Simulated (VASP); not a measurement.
Wanted: the native input for a VASP 6.6.1 run.

| Item | Value |
| --- | --- |
| Task | single point |
| Functional | PBE0 |
| Potentials or basis | VASP PAW PBE potentials, release 64 (Si) |
| Cutoff | 520 eV |
| k mesh | 6 × 6 × 6 |
| Occupations | fermi-dirac, width 0.05 eV |
| Spin | no spin polarisation |
| Dipole correction | no |
| Grid for exact exchange (PRECFOCK) | Normal |
| Further INCAR settings | ALGO = Normal; EDIFF = 1e-07; NBANDS = 16 |
| Share of exact exchange | 0.25 |

Si:

```
Si
1.0
    -3.32544    3.32544    1.92239
     3.32544   -3.32544    1.92239
     3.32544    3.32544   -1.92239
Si
4
Direct
  0.82120 0.17880 0.00000
  0.17880 0.82120 0.00000
  0.82120 0.82120 0.64240
  0.17880 0.17880 0.35760
```

The input as run:

POSCAR

```
Si
1.0
   -3.3254442900      3.3254442900      1.9223856600
    3.3254442900     -3.3254442900      1.9223856600
    3.3254442900      3.3254442900     -1.9223856600
Si
4
Direct
    0.8211989400      0.1788010600      0.0000000000
    0.1788010600      0.8211989400      0.0000000000
    0.8211989400      0.8211989400      0.6423978800
    0.1788010600      0.1788010600      0.3576021200
```

INCAR.step1

```
ALGO = Normal ; EDIFF = 1E-5
ENCUT = 520 ; GGA = PE
ISIF = 2 ; ISMEAR = -1
KPAR = 2 ; LASPH = T
LCHARG = F ; LREAL = F
LWAVE = T ; NBANDS = 16
NELM = 100 ; PREC = Accurate
SIGMA = 0.05
```

INCAR.step2

```
AEXX = 0.25 ; ALGO = Normal
EDIFF = 1E-7 ; ENCUT = 520
GGA = PE ; ISIF = 2
ISMEAR = -1 ; ISTART = 1
KPAR = 2 ; LASPH = T
LCHARG = F ; LHFCALC = T
LREAL = F ; LWAVE = F
NBANDS = 16 ; NELM = 100
PREC = Accurate ; PRECFOCK = Normal
SIGMA = 0.05
```

KPOINTS

```
k-points
0
Gamma
  6 6 6
```

Potentials or basis: VASP PAW PBE potentials, release 64 (Si).

The run is started by

```bash
$ cat potpaw_PBE.64/Si/POTCAR > POTCAR
$ cp INCAR.step1 INCAR
$ mpirun -np 2 vasp_std > vasp.out
$ cp INCAR.step2 INCAR
$ mpirun -np 2 vasp_std > vasp.out
```

Results of the run:

| Item | Value |
| --- | --- |
| Pressure | -0.5 GPa |
| Largest force | 0.030 eV/Å |
| Band gap on the k mesh | 1.45 eV (least direct gap 1.62 eV) |

Caveat: the PAW data sets were made with another functional, which shifts forces and pressure a little.

Run time: 2.3 h on 2 MPI ranks on Intel(R) Xeon(R) Platinum 8259CL CPU @ 2.50GHz (Skylake/Cascade Lake), with other jobs on the host, peak memory 0.27 GiB a rank.
